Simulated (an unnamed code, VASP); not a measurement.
# LiP4Ir in VASP and in the unnamed code

```
Li P Ir
1.0
     0.00000    3.51975    3.51975
     3.51975    0.00000    3.51975
     3.51975    3.51975    0.00000
Li P Ir
1 4 1
Direct
  0.75000 0.75000 0.75000
  0.37947 0.86159 0.37947
  0.37947 0.37947 0.86159
  0.37947 0.37947 0.37947
  0.86159 0.37947 0.37947
  0.00000 0.00000 0.00000
```

Alike in both runs: functional PBE; k mesh 10 × 10 × 10; occupations gaussian, width 0.1 eV; no spin polarisation.

The unnamed code relaxed the structure, and its values are those at the end. VASP's run is a single point on that final structure, the one shown.

|  | VASP | unnamed code |
| --- | --- | --- |
| version | VASP 6.6.1 | unnamed code |
| potentials or method | VASP PAW PBE potentials, release 64 (Li_sv, P, Ir) | scalar-relativistic, plane waves, PAW |
| plane-wave cutoff (eV) | 520 | 420 |
| valence electrons in the cell | 32 | 40 |

```csv
,VASP,unnamed code,unnamed code less VASP
gap on the k mesh at the Fermi level (eV),none,none,-
rms of the force components (eV/Å),0.023,0.003,-0.0191
```

A gap of «none» marks a metal or a gap that the smearing closes. VASP's potentials hold 32 valence electrons a cell and the unnamed code's 40, so a difference there can come from the potentials and not from the codes.

Neither program's run includes spin-orbit coupling. Noted on VASP's run: the cutoff is under 1.25 times that of the potentials, so the pressure is a little rough.

How long it took:

- unnamed code: 58 s of wall time on 1 thread of an Arm Neoverse V2, started by `dft run input.yaml --threads 1 --pin off --max-ram 2560MiB --backend cpu --events-out ev --progress --plain --runs-dir out`.

Each run was timed once on a shared host, so it is rough. The unnamed code's time covers its whole relaxation, of 6 steps. The unnamed code was a development build.
